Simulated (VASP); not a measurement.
**BaTiO3: single point with LDA**

The system is BaTiO3.

```xyz
5
Lattice="2.7879 1.6096 2.2805 -2.7879 1.6096 2.2805 0.0000 -3.2192 2.2805" Properties=species:S:1:pos:R:3 pbc="T T T"
Ba    0.0000    0.0000   -0.5964
Ti    0.0000    0.0000    3.4846
O     0.0000   -1.5959    4.4899
O    -1.3821    0.7979    4.4899
O     1.3821    0.7979    4.4899
```

This cell differs from its parent crystal: atom 1 (Ba) moved +0.600 Å towards its neighbour atom 2 (Ti) at 3.360 Å.

```yaml
Program: VASP 6.6.1
Task: single point
Functional: LDA
Potentials_or_basis: VASP PAW LDA potentials, release 64 (Ba_sv, Ti_sv, O)
Cutoff: 600 eV
k_mesh: 6 × 6 × 6
Occupations: gaussian, width 0.05 eV
Spin: no spin polarisation
Dipole_correction: no
Further_INCAR_settings: ALGO = Normal; EDIFF = 1e-06; NBANDS = 28
```

The pressure is 15.6 GPa. The largest force is 7.333 eV/Å and the band gap on the k mesh is 1.81 eV.

Forces on the atoms (eV/Å):
```
Ba   0.000  0.000  7.333
Ti   0.000  0.000 -3.417
O    0.000 -0.601 -1.306
O   -0.521  0.301 -1.306
O    0.521  0.301 -1.306
```

Stress tensor (GPa, compression positive):
```
 7.57  0.00  0.00
 0.00  7.57  0.00
 0.00  0.00 31.78
```

Levels at points of the mesh, in eV from the valence-band top:
```csv
k point,band 18,band 19,band 20,band 21,band 22,band 23
"(0.00, 0.00, 0.00)",-0.42,-0.42,0.00,1.81,2.07,2.07
"(0.50, 0.00, 0.00)",-1.02,-0.86,-0.76,2.08,3.62,3.82
"(0.50, 0.50, 0.00)",-1.03,-0.51,-0.05,3.64,3.83,4.26
"(0.50, 0.50, 0.50)",-0.32,-0.32,-0.01,3.96,4.51,4.51
```

Run time: 43 s on 1 thread of Intel Xeon 8481C (shared host), peak memory 0.2 GiB.

Caveat: the cell differs from its parent crystal (atom 1 (Ba) moved +0.600 Å towards its neighbour atom 2 (Ti) at 3.360 Å); the stress differs along the axes, from 8 to 32 GPa; spin-orbit coupling is left out, which moves the levels of the heavy elements; forces of over 1 eV/Å act on the atoms, so gaps and moduli don't describe the material at rest. A k mesh can miss the band edges.
